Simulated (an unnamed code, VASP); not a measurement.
Two plane-wave programs on CsB3N3

```xyz
7
Lattice="4.3692 0.0000 0.0000 -2.1846 3.7838 0.0000 0.0000 0.0000 9.5408" Properties=species:S:1:pos:R:3 pbc="T T T"
Cs    0.0000    0.0000    4.7704
B     0.0000    2.5226    0.0000
B     2.1846    1.2613    0.0000
B     0.0000    0.0000    0.0000
N     1.4561    0.0000    0.0000
N    -0.7281    1.2610    0.0000
N     1.4565    2.5228    0.0000
```

Alike in both runs: task relaxation of cell and atoms; functional PBE; k mesh 12 × 12 × 4; occupations gaussian, width 0.1 eV; no spin polarisation.

|  | VASP | unnamed code |
| --- | --- | --- |
| version | VASP 6.6.1 | unnamed code |
| potentials or method | VASP PAW PBE potentials, release 64 (Cs_sv, B, N) | scalar-relativistic, plane waves, PAW |
| plane-wave cutoff (eV) | 600 | 420 |
| valence electrons in the cell | 33 | 33 |

The unnamed code gave:

```
gap on the k mesh at the Fermi level, each at its own relaxed structure (eV)  : none
relaxed volume (Å³/atom)                                                      : 22.72
relaxed length of the cell vector where the two differ most in proportion (Å) : 9.624
```

Question: Estimate VASP's values.

Answer: gap on the k mesh at the Fermi level, each at its own relaxed structure (eV): none; relaxed volume (Å³/atom): 22.53; relaxed length of the cell vector where the two differ most in proportion (Å): 9.541.

A gap of «none» marks a metal or a gap that the smearing closes.

Neither program's run includes spin-orbit coupling. Noted on VASP's run: the relaxation stopped at its first step, so nothing moved.

How long it took:

|  | VASP | unnamed code |
| --- | --- | --- |
| wall time | not given | 84 s |
| run on | 1 core | 1 thread |
| processor | Intel Xeon 6975P-C (Granite Rapids) | Arm Neoverse V2 |
| launch command | `mpirun -np 1 vasp_std > vasp.out` | `dft run input.yaml --threads 1 --pin off --max-ram 2560MiB --backend cpu --events-out ev --progress --plain --runs-dir out` |

Each run was timed once on a host shared with other jobs, which can slow it. The unnamed code's time covers its whole relaxation, of 4 steps. The unnamed code was a development build. These times show the scale of the cost.
